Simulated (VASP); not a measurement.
# In12Se11 (a cell with a defect) in VASP: single point with PBEsol

Aim: the single point of In12Se11 (a cell with a defect) with PBEsol.

Program: VASP 6.6.1. These are calculated values, not measurements. Logs are shortened: lines on timing, memory, paths and dates and some standing lists are left out, and cuts for length are marked.

### 1 The cell of the first run

The cell holds a defect, 23 atoms: a = 7.947 Å, b = 11.921 Å, c = 8.447 Å, α = 76.40°, β = 76.40°, γ = 60.00°.

### 2 Single point, PBEsol, collinear spin

INCAR

```
PREC     = Accurate       # precision mode
ENCUT    = 400            # plane-wave cutoff, eV
EDIFF    = 1E-6           # SCF threshold, eV
ISMEAR   = 0              # smearing method
SIGMA    = 0.01           # smearing width, eV
LREAL    = False          # projectors in reciprocal space
LASPH    = True           # aspherical terms in the spheres
NELM     = 200            # most SCF steps
ALGO     = Normal         # electronic algorithm
ISIF     = 2              # what is computed and relaxed
LWAVE    = False          # write WAVECAR
LCHARG   = False          # write CHGCAR
ISPIN    = 2              # spin polarisation
MAGMOM   = 0.03 0.01 0.03 0.01 0.01 0 0.06 0.04 0 0 0 0 0.04 0.01 0.07 -0.01 0.02 0.01 0.01 0 0.03 0.02 0 # initial moments
LORBIT   = 11             # projections on sites
NUPDOWN  = 1.0            # fixed moment
GGA      = PS             # functional
NBANDS   = 132            # bands
NELECT   = 221.0        
GGA_COMPAT= False
```

KPOINTS

```
Automatic mesh
0
Gamma
  1 1 1
  0.25 0.25 0.25
```

POSCAR

```
In12Se11
1.0
   -3.9736966600      6.8826445000      0.0000000000
  -11.9210899700      0.0000000000      0.0000000000
   -1.9868483300      1.1471074200      8.1298164600
In Se
12 11
Direct
    0.4283347981      0.3091019474      0.3320306148
    0.5212069767      0.3254772372     -0.0112529823
    0.4367505639      0.6371879695      0.3264382940
    0.5238790444      0.6541280703     -0.0189827261
    0.4129948974      0.9815975862      0.3431666726
    0.5131345376      0.9898933511      0.0024382480
    0.9040294419      0.3177044018      0.3386998070
    1.0170598773      0.3180311390     -0.0077391355
    0.9219659320      0.6437027209      0.3501933489
    1.0113149461      0.6611428298      0.0108629840
    0.9353805686      0.9671532931      0.3443246818
    1.0179587421      0.9881971862      0.0027723767
    0.2136734363      0.1136484840      0.8345172921
    0.0510124649      0.0766707984      0.5035635461
    0.1999973638      0.4556075033      0.8499775637
    0.0693369471      0.3987534486      0.4998277435
    0.2079851502      0.7839008413      0.8380085894
    0.0843499794      0.7228983700      0.5074366111
    0.7114763717      0.1145321689      0.8408727618
    0.5705483596      0.0693298730      0.4971451162
    0.7168569045      0.4482044249      0.8239483060
    0.7167292723      0.7838769299      0.8381023742
    0.5563723642      0.7341587350      0.4995540819
```

Potentials or basis: VASP PAW PBE potentials, release 64 (In_d, Se).

Launch:

```
cat potpaw_PBE.64/In_d/POTCAR potpaw_PBE.64/Se/POTCAR > POTCAR
mpirun -np 1 vasp_std > vasp.out
```

OUTCAR:

```text
PREC = Accurate
   ENCUT = 400
   EDIFF = 1E-6
   ISMEAR = 0
   LREAL = False
   LASPH = True
   NELM = 200
   ISIF = 2
   ISPIN = 2
   LORBIT = 11
   NUPDOWN = 1.0
   GGA = PS
   NELECT = 221.0

 ion  position               nearest neighbor table
   1  0.428  0.309  0.332-  20 2.65  16 2.66   2 2.80   7 3.85   3 3.93   5 3.95   9 4.01
   2  0.521  0.325  0.989-  21 2.61  15 2.62  19 2.64   1 2.80   8 3.90   4 3.91  12 3.99   6 4.01

   3  0.437  0.637  0.326-  23 2.63  18 2.66   4 2.82   7 3.76   1 3.93   9 3.95  11 3.96   9 4.01

   4  0.524  0.654  0.981-  17 2.61  22 2.61  21 2.64   3 2.82   2 3.91   8 3.96  10 3.98  10 3.98
                            12 4.01   6 4.01
   5  0.413  0.982  0.343-  14 2.65  20 2.66  23 2.69   6 2.79  11 3.88   1 3.95
   6  0.513  0.990  0.002-  19 2.63  13 2.64  22 2.67   5 2.79   8 3.93  10 3.94  12 3.94  12 4.00
                             4 4.01   2 4.01
   7  0.904  0.318  0.339-  14 2.66  16 2.69   8 2.85   3 3.76   1 3.85   9 3.98
   8  0.017  0.318  0.992-  15 2.62  13 2.63  21 2.64   7 2.85   2 3.90  12 3.91   6 3.93   4 3.96

   9  0.922  0.644  0.350-  18 2.63  23 2.64  16 2.65  10 2.77  11 3.90   3 3.95   7 3.98   1 4.01
                             3 4.01
  10  0.011  0.661  0.011-  17 2.63  22 2.63  15 2.65   9 2.77  12 3.91   6 3.94   4 3.98   4 3.98

  11  0.935  0.967  0.344-  14 2.64  20 2.65  18 2.69  12 2.78   5 3.88   9 3.90   3 3.96
  12  0.018  0.988  0.003-  13 2.64  19 2.65  17 2.66  11 2.78   8 3.91  10 3.91   6 3.94   2 3.99
                             6 4.00   4 4.01
  13  0.214  0.114  0.835-   8 2.63   6 2.64  12 2.64
  14  0.051  0.077  0.504-  11 2.64   5 2.65   7 2.66
  15  0.200  0.456  0.850-   8 2.62   2 2.62  10 2.65
  16  0.069  0.399  0.500-   9 2.65   1 2.66   7 2.69
  17  0.208  0.784  0.838-   4 2.61  10 2.63  12 2.66
  18  0.084  0.723  0.507-   9 2.63   3 2.66  11 2.69
  19  0.711  0.115  0.841-   6 2.63   2 2.64  12 2.65
  20  0.571  0.069  0.497-  11 2.65   1 2.65   5 2.66
  21  0.717  0.448  0.824-   2 2.61   4 2.64   8 2.64
  22  0.717  0.784  0.838-   4 2.61  10 2.63   6 2.67
  23  0.556  0.734  0.500-   3 2.63   9 2.64   5 2.69

  LATTYP: Found a triclinic cell.
 ALAT       =     7.9473933122
 B/A-ratio  =     3.5733837635
 C/A-ratio  =     1.2766236247
 COS(alpha) =     0.0253107468
 COS(beta)  =     0.5874871692
 COS(gamma) =     0.7695786913

  Lattice vectors:

 A1 = (  -3.9736966600,   6.8826445000,   0.0000000000)
 A2 = (  -3.9736966700,  22.9421483400,  16.2596329200)
 A3 = (  -1.9868483300,   5.7355370800,  -8.1298164600)

Analysis of symmetry for initial positions (statically):
=====================================================================
 Subroutine PRICEL returns:
 Original cell was already a primitive cell.

 Routine SETGRP: Setting up the symmetry group for a
 triclinic supercell.

 Subroutine GETGRP returns: Found  1 space group operations
 (whereof  1 operations were pure point group operations)
 out of a pool of  2 trial point group operations.

The static configuration has the point symmetry C_1 .

Analysis of symmetry for dynamics (positions and initial velocities):
=====================================================================
 Subroutine PRICEL returns:
 Original cell was already a primitive cell.

 Routine SETGRP: Setting up the symmetry group for a
 triclinic supercell.

 Subroutine GETGRP returns: Found  1 space group operations
 (whereof  1 operations were pure point group operations)
 out of a pool of  2 trial point group operations.

The dynamic configuration has the point symmetry C_1 .

Analysis of structural, dynamic, and magnetic symmetry:
=====================================================================
 Subroutine PRICEL returns:
 Original cell was already a primitive cell.

 Routine SETGRP: Setting up the symmetry group for a
 triclinic supercell.

 Subroutine GETGRP returns: Found  1 space group operations
 (whereof  1 operations were pure point group operations)
 out of a pool of  2 trial point group operations.

The overall configuration has the point symmetry C_1 .

 Subroutine INISYM returns: Found  1 space group operations
[... 98 lines left out ...]
   number of dos      NEDOS =    301   number of ions     NIONS =     23
   total plane-waves  NPLWV = 241920
   dimension x,y,z NGX =    54 NGY =   80 NGZ =   56
   dimension x,y,z NGXF=   108 NGYF=  160 NGZF=  112
   ions per type =              12  11
   NGX,Y,Z   is equivalent  to a cutoff of  11.30, 11.16, 11.02 a.u.
   NGXF,Y,Z  is equivalent  to a cutoff of  22.59, 22.31, 22.04 a.u.
 SYSTEM =  unknown system
   PREC   = accura    normal or accurate (medium, high low for compatibility)
   ISTART =      0    job   : 0-new  1-cont  2-samecut
   ICHARG =      2    charge: 1-file 2-atom 10-const
   ISPIN  =      2    spin polarized calculation?
   LNONCOLLINEAR =      F non collinear calculations
   LSORBIT =      F    spin-orbit coupling
   LASPH  =      T    aspherical Exc in radial PAW
   ENCUT  =  400.0 eV  29.40 Ry    5.42 a.u.  12.96 19.44 13.78*2*pi/ulx,y,z
   NELM   =    200;   NELMIN=  2; NELMDL= -5     # of ELM steps
   EDIFF  = 0.1E-05   stopping-criterion for ELM
   LREAL  =      F    real-space projection
   EDIFFG = 0.1E-04   stopping-criterion for IOM
   NSW    =      0    number of steps for IOM
   IBRION =     -1    ionic relax: 0-MD 1-quasi-New 2-CG
   NFREE  =      0    steps in history (QN), initial steepest desc. (CG)
   ISIF   =      2    stress and relaxation
   ISYM   =      2    0-nonsym 1-usesym 2-fastsym
   POTIM  = 0.5000    time-step for ionic-motion
   TEBEG  =    0.0;   TEEND  =   0.0 temperature during run
   PSTRESS=    0.0 pullay stress
   NELECT =     221.0000    total number of electrons
   NUPDOWN=       1.0000    fix difference up-down
   EMIN   =  10.00;   EMAX   =-10.00  energy-range for DOS
   EFERMI =   0.00;   METHOD = LEGACY
   ISMEAR =     0;   SIGMA  =   0.01  broadening in eV -4-tet -1-fermi 0-gaus
   EFERMI_NEDOS =   21; number of points for ismear=-14 and -15
   IALGO  =     38    algorithm
   IMIX   =      4    mixing-type and parameters
     AMIX     =   0.40;   BMIX     =  1.00
     AMIX_MAG =   1.60;   BMIX_MAG =  1.00
  volume/ion in A,a.u.               =      29.00       195.71
  Fermi-wavevector in a.u.,A,eV,Ry     =   1.132804  2.140690 17.459618  1.283246
  Thomas-Fermi vector in A             =   2.269506
   LORBIT       =     11    0 simple, 1 ext, 2 COOP (PROOUT), +10 PAW based schemes
   GGA     = PS    functional components
   LHFCALC =     F    Hartree Fock is set to
   AEXX    =    0.0000 exact exchange contribution
   IVDW    =     0    specifies the selected vdW correction
   LEPSILON=     F    determine dielectric tensor
   LRPA    =     F    only Hartree local field effects (RPA)
 spin polarized calculation
 Gauss-broadening in eV      SIGMA  =   0.01
  energy-cutoff  :      400.00
  volume of cell :      667.04
 maximum number of plane-waves:     12120
 NGX is ok and might be reduce to    54

 number of electron     220.9999994 magnetization       1.0000042

 Free energy of the ion-electron system (eV)
  ---------------------------------------------------
  ext. energy  EPLUGINS =         0.00000000
  ---------------------------------------------------
  free energy    TOTEN  =       -92.55539744 eV

  energy without entropy =      -92.55539744  energy(sigma->0) =      -92.55539744

 E-fermi :   3.3286     XC(G=0):  -9.1564

 val. band max:        3.8304111297   @ k =   0.2500   0.2500   0.2500
 cond. band min:       4.1020716051   @ k =   0.2500   0.2500   0.2500
 fundamental gap:      0.2716604753
 Fermi energy:         3.8908179128

 spin component 1

 k-point     1 :       0.2500    0.2500    0.2500
  band No.  band energies     occupation
      1     -10.7694      1.00000
      2     -10.7144      1.00000
      3     -10.7059      1.00000
      4     -10.6818      1.00000
      5     -10.6710      1.00000
      6     -10.6467      1.00000
[... 114 lines left out ...]
    121       6.6402      0.00000
    122       6.7156      0.00000
 Fermi energy:         3.3286210485

 spin component 2

 k-point     1 :       0.2500    0.2500    0.2500
  band No.  band energies     occupation
      1     -10.7562      1.00000
      2     -10.7063      1.00000
      3     -10.6970      1.00000
      4     -10.6737      1.00000
      5     -10.6588      1.00000
      6     -10.6348      1.00000
[... 114 lines left out ...]
    121       6.6762      0.00000
    122       6.7596      0.00000
 [bands above 122 left out]

------------------------ aborting loop because EDIFF is reached ----------------------------------------

  FORCE on cell =-STRESS in cart. coord.  units (eV):
  Direction    XX          YY          ZZ          XY          YZ          ZX
  --------------------------------------------------------------------------------------
  -------------------------------------------------------------------------------------
  Total       -8.8830503    -10.3981427    -11.5846495     -1.2466634      3.8594700      2.4664158
  in kB      -21.3363763    -24.9755068    -27.8254014     -2.9943857      9.2701382      5.9241335
  external PRESSURE =     -24.7124282 kB  Pullay stress =       0.0000000 kB

 VOLUME and BASIS-vectors are now :
 -----------------------------------------------------------------------------
  energy-cutoff  :      400.00
  volume of cell :      667.04
      direct lattice vectors                 reciprocal lattice vectors
    -3.973696660  6.882644500  0.000000000     0.000000000  0.145292990 -0.020500668
   -11.921089970  0.000000000  0.000000000    -0.083884947 -0.048430997 -0.013667112
    -1.986848330  1.147107420  8.129816460     0.000000000  0.000000000  0.123004007

 POSITION                                       TOTAL-FORCE (eV/Angst)
 -----------------------------------------------------------------------------------
     -6.04660      3.32895      2.69935         0.005268      0.007252     -0.003531
     -7.91565      4.72148      8.03833         0.002648     -0.010241      0.020704
     -9.98007      3.38046      2.65388         0.002793      0.009069     -0.008165
    -11.82879      4.73101      7.97549        -0.001615     -0.014597      0.024102
    -14.02465      3.23615      2.78988         0.001909      0.007154     -0.015631
    -13.84449      3.53452      0.01982         0.007580     -0.005675      0.011538
[... 15 lines left out ...]
    -13.85791      5.89439      6.81362        -0.007772      0.001459     -0.012413
    -11.95537      4.40236      4.06128         0.004206     -0.009249      0.020914
 -----------------------------------------------------------------------------------
    total drift:                                0.000869      0.001437      0.002652

  FREE ENERGIE OF THE ION-ELECTRON SYSTEM (eV)
  ---------------------------------------------------
  free  energy   TOTEN  =       -92.5553974369 eV

  energy  without entropy=      -92.5553974369  energy(sigma->0) =      -92.55539744

 total charge

# of ion       s       p       d       tot
------------------------------------------
    1        0.924   0.543   9.864  11.331
    2        0.861   0.662   9.887  11.411
    3        0.914   0.552   9.864  11.330
    4        0.851   0.662   9.889  11.403
    5        0.872   0.634   9.879  11.384
    6        0.866   0.651   9.883  11.400
[... 15 lines left out ...]
   22        1.481   2.294   0.025   3.801
   23        1.482   2.283   0.026   3.790
--------------------------------------------------
tot         26.819  32.700 118.829 178.348

 magnetization (x)

# of ion       s       p       d       tot
------------------------------------------
    1        0.004   0.041   0.000   0.044
    2        0.003   0.007   0.001   0.011
    3        0.000   0.045   0.001   0.047
    4        0.005   0.011   0.001   0.017
    5        0.003   0.004   0.001   0.007
    6        0.001  -0.000   0.000   0.001
[... 15 lines left out ...]
   22        0.000   0.015   0.000   0.015
   23        0.000   0.003   0.001   0.003
--------------------------------------------------
tot          0.057   0.396   0.013   0.466
```

It took 10 min on 1 thread of Oxide Virtual Turin-like, shared host; peak memory 0.69 GiB.

What came out:

* Free energy: -92.5554 eV
* Largest force: 0.028 eV/Å
* Net moment: 1.00 μB per cell
* Site moments: In +0.04, +0.01, +0.05, +0.02, +0.00, +0.09, +0.06 (each value once); Se +0.04, +0.01, +0.06, -0.01, +0.02, +0.00, +0.03 (each value once) μB
* Valence electrons inside the program's atomic spheres: In 11.33, 11.41, 11.40, 11.38, 11.32, 11.39 (each value once); Se 3.80, 3.79, 3.81, 3.78 (each value once)

Forces in eV/Å, atoms in the order of the input:
```
In   0.005  0.007 -0.004
In   0.003 -0.010  0.021
In   0.003  0.009 -0.008
In  -0.002 -0.015  0.024
In   0.002  0.007 -0.016
In   0.008 -0.006  0.012
In   0.002 -0.021 -0.007
In   0.010 -0.005  0.013
In   0.009  0.003 -0.019
In  -0.003  0.009  0.014
In   0.003 -0.002 -0.019
In  -0.004  0.005  0.013
Se   0.010  0.006 -0.023
Se   0.000  0.004  0.006
Se  -0.005  0.002 -0.015
Se  -0.014  0.007  0.012
Se  -0.007 -0.006 -0.023
Se  -0.001  0.001  0.008
Se   0.005  0.006 -0.008
Se  -0.013 -0.010  0.022
Se  -0.006  0.014 -0.011
Se  -0.008  0.001 -0.012
Se   0.004 -0.009  0.021
```

Caveat: the k points lie up to 0.83 Å⁻¹ apart, too coarse for converged energies, forces and pressures; the cell carries a net charge on a neutralising background, which shifts energy and pressure; the cell is charged against a uniform background, so pressure and absolute levels hang on convention; the PAW data sets were made with another functional, which shifts forces and pressure a little; spin-orbit coupling is left out, which moves the levels of the heavy elements; the total moment is fixed, so each spin has its own Fermi level and the state may be an excited one.
